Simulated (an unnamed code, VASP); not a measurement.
**GaP: VASP beside the unnamed code**

Contents of INCAR:

```
ALGO = Normal
EDIFF = 1E-7
EDIFFG = -0.002
ENCUT = 450
GGA = CA
GGA_COMPAT = F
IBRION = 2
ISIF = 2
ISMEAR = 0
LASPH = T
LCHARG = F
LREAL = F
LWAVE = F
NELM = 120
NELMIN = 4
NSW = 60
PREC = Accurate
SIGMA = 0.02
```

Contents of KPOINTS:

```
k-points
0
Gamma
  9 9 9
```

Contents of POSCAR:

```
GaP
1.0
    0.0411464447      2.7289910390      2.7289910390
    2.7289910390      0.0411464447      2.7289910390
    2.7289910390      2.7289910390      0.0411464447
Ga P
1 1
Direct
    0.0011069068      0.0011069068      0.0011069068
    0.2488930932      0.2488930932      0.2488930932
```

Input for the unnamed code:

```yaml
crystal:
  lattice:
    - [0.0411464447, 2.728991039, 2.728991039]
    - [2.728991039, 0.0411464447, 2.728991039]
    - [2.728991039, 2.728991039, 0.0411464447]
  atoms:
    - { symbol: Ga, position: [0.0011069068, 0.0011069068, 0.0011069068] }
    - { symbol: P, position: [0.2488930932, 0.2488930932, 0.2488930932] }
basis:
  ecutwfc: 420
kpoints:
  mp_grid: { grid: [9, 9, 9] }
hamiltonian:
  xc: lda
  pseudopotentials: { kind: paw }
scf:
  occupations: { method: gaussian, width: 0.02 }
output:
  forces: true
  stress: true
  eigenvalues: true
relax:
  adjacent_minimum: "off"
  f_tol: 0.002
  max_steps: 40
```

Change from the starting cell: strained cell.

Alike in both runs: task relaxation of the atoms; functional LDA; k mesh 9 × 9 × 9; occupations gaussian, width 0.02 eV; no spin polarisation.

|  | VASP | unnamed code |
| --- | --- | --- |
| version | VASP 6.6.1 | unnamed code |
| potentials or method | VASP PAW LDA potentials, release 64 (Ga_d, P), cutoff 450 eV | scalar-relativistic, plane waves, PAW |
| valence electrons in the cell | 18 | 18 |

|  | VASP | unnamed code | unnamed code less VASP |
| --- | --- | --- | --- |
| gap on the k mesh at the Fermi level, each at its own relaxed structure (eV) | 1.32 | 1.32 | 0.000 |

LDA's correlation is that of Perdew and Zunger in VASP and of Perdew and Wang (1992) in the unnamed code. The unnamed code's warnings: stress scf threshold loose.

Cost of the runs:

- unnamed code: 6.1 s of wall time on 4 threads of an Intel Xeon Platinum 8259CL (Skylake/Cascade Lake), started by `dft run input.yaml --threads 4 --pin off --max-ram 8192MiB --backend cpu --events-out ev --progress --plain --runs-dir out`.

Each time is that of a single run on a shared host, so it is rough. The unnamed code's time covers its whole relaxation, of 3 steps. The unnamed code was a development build.
